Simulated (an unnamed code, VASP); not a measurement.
## B2Ru3: VASP beside the unnamed code

```xyz
5
Lattice="4.0705 0.0000 0.0000 -2.0352 3.5251 0.0000 0.0000 0.0000 4.1803" Properties=species:S:1:pos:R:3 pbc="T T T"
B     0.0000    2.3501    2.0902
B     2.0352    1.1750    2.0902
Ru    0.0000    2.3501    0.0000
Ru    2.0352    1.1750    0.0000
Ru    0.0000    0.0000    2.0902
```

Alike in both runs: functional PBE; k mesh 6 × 6 × 3; occupations gaussian, width 0.2 eV; no spin polarisation.

The unnamed code relaxed the structure, and its values are those at the end. VASP's run is a single point on that final structure, the one shown.

|  | VASP | unnamed code |
| --- | --- | --- |
| version | VASP 6.6.1 | unnamed code |
| potentials or method | VASP PAW PBE potentials, release 64 (B, Ru_pv) | scalar-relativistic, plane waves, PAW |
| plane-wave cutoff (eV) | 500 | 420 |
| valence electrons in the cell | 48 | 54 |

|  | VASP | unnamed code | unnamed code less VASP |
| --- | --- | --- | --- |
| gap on the k mesh at the Fermi level (eV) | none | none | - |
| pressure (GPa) | -0.1 | -0.3 | -0.18 |

A gap of «none» marks a metal or a gap that the smearing closes. VASP's potentials hold 48 valence electrons a cell and the unnamed code's 54, so a difference there can come from the potentials and not from the codes.

The k mesh is coarse, so the values compare programs but aren't converged.

How long it took:

|  | VASP | unnamed code |
| --- | --- | --- |
| wall time | not given | 21 s |
| run on | 1 core | 1 thread |
| processor | Intel Xeon 8259CL | Intel Xeon Platinum 8259CL (Skylake/Cascade Lake) |
| launch command | `mpirun -np 1 vasp_std > vasp.out` | `dft run input.yaml --threads 1 --pin off --max-ram 2560MiB --backend cpu --events-out ev --progress --plain --runs-dir out` |

Each run was timed once on a host shared with other jobs, which can slow it. The unnamed code's time covers its whole relaxation, of 13 steps. The unnamed code was a development build.
